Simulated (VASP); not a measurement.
**Ni: single point with revPBE**

Ni:

```
CELL_PARAMETERS angstrom
2.37555 0.00000 0.00000
0.00000 2.37555 0.00000
0.00000 0.00000 2.37555
ATOMIC_POSITIONS crystal
Ni 0.00000 0.00000 0.00000
```

This isn't the form of Ni at room conditions, which is fcc.

```
Program             : VASP 6.6.1
Task                : single point
Functional          : revPBE
Potentials or basis : VASP PAW PBE potentials, release 64 (Ni)
Cutoff              : 600 eV
k mesh              : 15 × 15 × 15
Occupations         : fermi-dirac, width 0.1 eV
Spin                : no spin polarisation
```

| Property | Result |
| --- | --- |
| Pressure | -4.8 GPa |
| Band gap on the k mesh | zero (bands 5 and 6 overlap by 1.06 eV) |

Levels at points of the mesh, in eV from the Fermi level:
```
           k point  band 3  band 4  band 5  band 6  band 7  band 8
(0.00, 0.00, 0.00)   -3.00    0.03    0.03    0.03   18.82   18.82
```

It took 8.8 s on 1 thread of Intel(R) Xeon(R) Platinum 8488C (Sapphire Rapids) (shared host), peak memory 0.13 GiB.

Caveat: the cell stands under tension; the PAW data sets were made with another functional, which shifts forces and pressure a little; the run has no spin polarisation. Spin polarisation is off, so any magnetic state and its effect on volume and gap are missing.
